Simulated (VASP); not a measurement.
TiO2: single point with LDA

TiO2:

```
Ti O
1.0
    -1.86966    1.86966    4.72784
     1.86966   -1.86966    4.72784
     1.86966    1.86966   -4.72784
Ti O
2 4
Cartesian
  0.0000 0.0000 0.0000
  0.0000 1.8697 2.3639
  0.0000 0.0000 1.9666
  0.0000 1.8697 4.3305
  0.0000 1.8697 0.3974
  0.0000 0.0000 7.4891
```

```
Program                : VASP 6.6.1
Task                   : single point
Functional             : LDA
Potentials or basis    : VASP PAW LDA potentials, release 64 (Ti_sv, O)
Cutoff                 : 600 eV
k mesh                 : 10 × 10 × 10
Occupations            : gaussian, width 0.02 eV
Spin                   : no spin polarisation
Dipole correction      : no
Further INCAR settings : ALGO = Normal; EDIFF = 1e-06; NBANDS = 33
```

```json
{
 "Pressure": "1.0 GPa",
 "Largest force": "0.033 eV/Å",
 "Band gap on the k mesh": "2.08 eV (least direct gap 2.42 eV)"
}
```

Forces in eV/Å, atoms in the order of the input:
```
Ti   0.000  0.000  0.000
Ti   0.000  0.000  0.000
O    0.000  0.000  0.033
O    0.000  0.000  0.033
O    0.000  0.000 -0.033
O    0.000  0.000 -0.033
```

Levels at points of the mesh, in eV from the valence-band top:
```
           k point  band 20  band 21  band 22  band 23  band 24  band 25  band 26  band 27  band 28  band 29
(0.00, 0.00, 0.00)    -0.78    -0.76    -0.76    -0.50    -0.50     2.08     2.88     4.11     4.11     4.13
(0.50, 0.00, 0.00)    -2.09    -2.04    -1.03    -0.81    -0.65     3.29     3.64     3.65     3.76     4.43
(0.50, 0.50, 0.00)    -2.75    -2.17    -2.17    -0.03    -0.03     3.41     3.41     3.93     3.93     5.09
(0.50, 0.50, 0.50)    -1.39    -1.28    -1.28    -0.10    -0.10     2.46     2.46     3.87     3.87     4.37
```

It took 10 min on 1 thread of Oxide Virtual Turin-like Processor, on a shared host, peak memory 0.36 GiB.

A k mesh can miss the band edges. LDA gaps usually lie below the measured ones, often by a third to a half.
